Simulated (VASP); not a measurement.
Write the native input for VASP 6.6.1 that does the following.

| Item | Value |
| --- | --- |
| Task | single point |
| Functional | r2SCAN |
| Potentials or basis | VASP PAW PBE potentials, release 64 (Si, C, O) |
| Cutoff | 580 eV |
| k mesh | 1 × 1 × 1, shifted |
| Occupations | fermi-dirac, width 0.01 eV |
| Spin | no spin polarisation |
| Dipole correction | no |
| Further INCAR settings | LREAL = Auto; ALGO = Normal; EDIFF = 1e-06; NBANDS = 89 |

The system is Si16C16O (a cell with a defect).

```
CELL_PARAMETERS angstrom
-4.37971 4.37971 -4.37971
4.37971 4.37971 4.37971
4.37971 -4.37971 -4.37971
ATOMIC_POSITIONS crystal
Si 0.99966 0.99711 0.74591
Si 0.99968 0.24063 0.49865
Si 0.99965 0.48798 0.25618
Si 0.99962 0.73738 0.93709
Si 0.25789 0.00455 0.51344
Si 0.25102 0.24407 0.24665
Si 0.24987 0.49567 0.99499
Si 0.25498 0.74326 0.73782
Si 0.49755 0.99436 0.24178
Si 0.50160 0.24589 0.99723
Si 0.50185 0.49648 0.74390
Si 0.49768 0.74398 0.49537
Si 0.74827 0.99264 0.99529
Si 0.74952 0.24550 0.74481
Si 0.74430 0.48789 0.48235
Si 0.74152 0.74641 0.25547
C 0.99966 0.99413 0.99491
C 0.99970 0.24405 0.74797
C 0.99968 0.48532 0.50095
C 0.99971 0.74912 0.30894
C 0.25286 0.99882 0.75444
C 0.25050 0.24486 0.49709
C 0.24946 0.49378 0.24651
C 0.25988 0.74549 0.98219
C 0.49640 0.99280 0.49268
C 0.49651 0.24208 0.24003
C 0.50306 0.49613 0.99601
C 0.50272 0.74519 0.74324
C 0.74886 0.99402 0.24630
C 0.74982 0.24384 0.99670
C 0.73938 0.48514 0.72165
C 0.74637 0.74563 0.50136
O 0.99850 0.66143 0.11188
```

The input as run:

POSCAR

```
Si16C16O
1.0
   -4.3797050000      4.3797050000     -4.3797050000
    4.3797050000      4.3797050000      4.3797050000
    4.3797050000     -4.3797050000     -4.3797050000
Si C O
16 16 1
Direct
   -0.0003449700     -0.0028873900      0.7459120900
   -0.0003154000      0.2406317900      0.4986488100
   -0.0003450600      0.4879791000      0.2561796200
   -0.0003825400      0.7373803400     -0.0629122900
    0.2578923900      0.0045516900      0.5134388300
    0.2510219100      0.2440703700      0.2466481000
    0.2498703200      0.4956663500     -0.0050069200
    0.2549750200      0.7432581400      0.7378172000
    0.4975519300     -0.0056413700      0.2417826900
    0.5016024200      0.2458870300     -0.0027722100
    0.5018499900      0.4964753000      0.7439033000
    0.4976826500      0.7439820000      0.4953745100
    0.7482686200     -0.0073571500     -0.0047077800
    0.7495240100      0.2454981000      0.7448060500
    0.7442972500      0.4878850400      0.4823456500
    0.7415183900      0.7464122600      0.2554662800
   -0.0003357200     -0.0058734800     -0.0050906400
   -0.0003030400      0.2440522000      0.7479667300
   -0.0003190400      0.4853228200      0.5009511600
   -0.0002920500      0.7491192700      0.3089443300
    0.2528648100     -0.0011753100      0.7544441200
    0.2504979400      0.2448575100      0.4970853900
    0.2494580300      0.4937781300      0.2465105100
    0.2598800100      0.7454890700     -0.0178097900
    0.4964030900     -0.0071995300      0.4926793200
    0.4965129900      0.2420846800      0.2400300600
    0.5030576200      0.4961349600     -0.0039856800
    0.5027224400      0.7451904800      0.7432410700
    0.7488599700     -0.0059843500      0.2463024800
    0.7498191300      0.2438398500     -0.0032994200
    0.7393769400      0.4851426400      0.7216547900
    0.7463732300      0.7456290600      0.5013605900
   -0.0014959300      0.6614258300      0.1118768600
```

INCAR.step1

```
SYSTEM = Si16C16O
PREC = Accurate
ENCUT = 580
ISMEAR = -1
SIGMA = 0.01
LREAL = Auto
LASPH = .TRUE.
NELM = 120
NBANDS = 89
GGA = PE
ALGO = Normal
EDIFF = 1E-5
LWAVE = .TRUE.
LCHARG = .FALSE.
GGA_COMPAT = .FALSE.
```

INCAR.step2

```
SYSTEM = Si16C16O
PREC = Accurate
ENCUT = 580
EDIFF = 1E-6
ISMEAR = -1
SIGMA = 0.01
LREAL = Auto
LASPH = .TRUE.
NELM = 120
ALGO = Normal
ISIF = 2
LWAVE = .FALSE.
LCHARG = .FALSE.
METAGGA = R2SCAN
LMIXTAU = .TRUE.
NBANDS = 89
ISTART = 1
GGA_COMPAT = .FALSE.
```

KPOINTS

```
Automatic mesh
0
Gamma
  1 1 1
  0.25 0.25 0.25
```

Potentials or basis: VASP PAW PBE potentials, release 64 (Si, C, O).

Run with:

```console
$ cat potpaw_PBE.64/Si/POTCAR potpaw_PBE.64/C/POTCAR potpaw_PBE.64/O/POTCAR > POTCAR
$ cp INCAR.step1 INCAR
$ mpirun -np 1 vasp_std > vasp.out
$ cp INCAR.step2 INCAR
$ mpirun -np 1 vasp_std > vasp.out
```

Results of the run:

| Quantity | Value |
| --- | --- |
| Pressure | 3.0 GPa |
| Largest force | 0.573 eV/Å |
| Band gap on the k mesh | 3.54 eV |

Caveat: the k points lie up to 1.01 Å⁻¹ apart; the PAW data sets were made with another functional, which shifts forces and pressure a little.

Run time: 6.1 min on 1 thread of Intel Xeon 8481C, on a shared host, peak memory 0.54 GiB.
